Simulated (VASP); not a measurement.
Write the native input for VASP 6.6.1 that does the following.

| Quantity | Value |
| --- | --- |
| Task | relaxation of cell and atoms |
| Functional | PBE |
| Potentials or basis | VASP PAW PBE potentials, release 64 (In_d) |
| Cutoff | 600 eV |
| k mesh | 17 × 17 × 9 |
| Occupations | fermi-dirac, width 0.05 eV |
| Spin | no spin polarisation |
| Target pressure | 280 GPa |
| Dipole correction | no |
| Further INCAR settings | ALGO = Normal; EDIFF = 1e-07; IBRION = 2; EDIFFG = -0.005; NSW = 32; ISIF = 3 |

The structure of In lies in POSCAR:

```
In
1.0
    2.5281346883      0.0000000000      0.0000000000
   -1.2640673442      2.1894288643      0.0000000000
    0.0000000000      0.0000000000      4.1938001839
In
2
Direct
    0.3333333333      0.6666666667      0.2500000000
    0.6666666667      0.3333333333      0.7500000000
```

This isn't the form of In at room conditions, which is tetragonal.

These files were run (other wordings do the same):

INCAR

```
SYSTEM = In
PREC     = Accurate       ! precision mode
ENCUT    = 600            ! plane-wave cutoff, eV
EDIFF    = 1E-7           ! SCF threshold, eV
ISMEAR   = -1             ! smearing method
SIGMA    = 0.05           ! smearing width, eV
LREAL    = .False.        ! projectors in reciprocal space
LASPH    = .True.         ! aspherical terms in the spheres
NELM     = 60             ! most SCF steps
ALGO     = Normal         ! electronic algorithm
ISIF     = 3              ! what is computed and relaxed
LWAVE    = .False.        ! write WAVECAR
LCHARG   = .False.        ! write CHGCAR
GGA      = PE             ! functional
IBRION   = 2              ! ionic algorithm
NSW      = 32             ! ionic steps
EDIFFG   = -0.005         ! ionic threshold
PSTRESS  = 2800.0
```

KPOINTS

```
Automatic mesh
0
Gamma
  17 17 9
  0 0 0
```

Potentials or basis: VASP PAW PBE potentials, release 64 (In_d).

Command:

```bash
$ cat potpaw_PBE.64/In_d/POTCAR > POTCAR
$ mpirun -np 1 vasp_std > vasp.out
```

Results of the run:

```
Relaxed volume                                             : 11.62 Å³/atom
Relaxed cell                                               : a = 2.529 Å, b = 2.529 Å, c = 4.196 Å, α = 90.00°, β = 90.00°, γ = 120.00°
Space group after relaxing (to 0.1 Å)                      : P6_3/mmc (No. 194)
Energy change on relaxing (the run minimises the enthalpy) : -28.0 meV/atom
Ionic steps                                                : 3
Pressure after relaxing                                    : 280.0 GPa
Band gap on the k mesh                                     : zero (bands 13 and 14 overlap by 8.07 eV)
```

Caveat: the cell is relaxed towards a set pressure, so the run minimises the enthalpy, not the energy; spin-orbit coupling is left out, which moves the levels of the heavy elements.

Wall time 2.4 min on 1 thread of Intel(R) Xeon(R) Platinum 8488C (Sapphire Rapids), with other jobs on the host, peak memory 0.2 GiB.
